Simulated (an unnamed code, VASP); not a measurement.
## Two plane-wave programs on Pt3Cl

```
Pt Cl
1.0
     5.93208    0.00000    0.00000
    -2.96604    5.13733    0.00000
     0.00000    0.00000    4.76141
Pt Cl
6 2
Direct
  0.83300 0.66600 0.25000
  0.16700 0.83300 0.75000
  0.33400 0.16700 0.25000
  0.16700 0.33400 0.75000
  0.83300 0.16700 0.25000
  0.66600 0.83300 0.75000
  0.33333 0.66667 0.25000
  0.66667 0.33333 0.75000
```

Alike in both runs: task single point; functional PBE; k mesh 6 × 6 × 4; occupations gaussian, width 0.1 eV; collinear spin.

|  | VASP | unnamed code |
| --- | --- | --- |
| version | VASP 6.6.1 | unnamed code |
| potentials or method | VASP PAW PBE potentials, release 64 (Pt, Cl) | scalar-relativistic, plane waves, PAW |
| plane-wave cutoff (eV) | 500 | 420 |
| valence electrons in the cell | 74 | 122 |

VASP gave:

| Quantity | Value |
| --- | --- |
| gap on the k mesh at the Fermi level (eV) | none |
| pressure (GPa) | -11.3 |
| traceless stress, the component that is largest in VASP (GPa) | -1.28 |
| rms of the force components (eV/Å) | 0.335 |
| net moment per atom (μB) | 0.00 |

Task: What did the unnamed code give for the same quantities?

Result: gap on the k mesh at the Fermi level (eV): none; pressure (GPa): -11.1; traceless stress, the component that is largest in VASP (GPa): -1.30; rms of the force components (eV/Å): 0.334; net moment per atom (μB): 0.00.

Atom by atom the forces differ by 0.001 eV/Å (rms over components). A gap of «none» marks a metal or a gap that the smearing closes. VASP's potentials hold 74 valence electrons a cell and the unnamed code's 122, so a difference there can come from the potentials and not from the codes. The unnamed code's warnings: seeded moment not kept.

Neither program's run includes spin-orbit coupling.

Time and hardware:

- unnamed code: 56 s of wall time on 1 thread of an Arm Neoverse V2, started by `dft run input.yaml --threads 1 --pin off --max-ram 2560MiB --backend cpu --events-out ev --progress --plain --runs-dir out`.

Each run was timed once on a shared host, so it is rough. A time includes anything else that the run computed. The unnamed code was a development build.
